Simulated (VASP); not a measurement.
Runs of VASP 6.6.1 on VWC2. The structure is that of space group R-3m (No. 166), or close to it. The cells are those of the table. 

```csv
level,U,cell,gap on the mesh (eV),pressure (GPa),moment (μB),largest force (eV/Å)
r2SCAN,-,"a = 5.270 Å, angles 33.7°, 4 atoms",none,(a),0.01,0.24
PBE+U,"V d U = 1.0 eV, W d U = 1.0 eV","a = 5.236 Å, angles 33.7°, 4 atoms",none,0.7,0.01,0.09
PBEsol+D3(BJ),-,"a = 5.236 Å, angles 33.7°, 4 atoms",none,-16.8,0.00,0.09
PBE+U,"V d U = 2.0 eV, W d U = 2.0 eV","a = 5.236 Å, angles 33.7°, 4 atoms",none,2.8,0.00,0.09
```

Alike in all rows: task single point; potentials or basis VASP PAW PBE potentials, release 64 (W_sv, V_sv, C); spin collinear, ferromagnetic start; k mesh 10 × 10 × 10; cutoff (eV) 520; smearing fermi-dirac 0.05 eV.

Problem. Estimate the missing entries.

Solution. (a) -10.4.

Caveats: the moments typed at the start vanished in this run; spin-orbit coupling is left out, which moves the levels of the heavy elements; the cell stands under tension (at least some runs); the PAW data sets were made with another functional, which shifts forces and pressure a little (at least some runs); the U is typed as a test and isn't derived for this compound (at least some runs); three body term missing (at least some runs).

A k mesh can miss the band edges, and the runs leave out spin-orbit coupling on W.

A gap of «none» marks levels without a gap at the run's occupations.

Wall times with 4 atoms in the input: PBEsol+D3(BJ) single point, 13 min on one MPI rank of Intel Xeon 8481C; PBE+U single point (2 runs), 15 to 19 min each on one MPI rank of Intel Xeon 6975P-C (Granite Rapids); r2SCAN single point, 45 min on one MPI rank of AMD EPYC (Zen 4). Launch command: `mpirun -np 1 vasp_std > vasp.out`. Each time covers all that its run computed. The hosts were shared with other jobs.
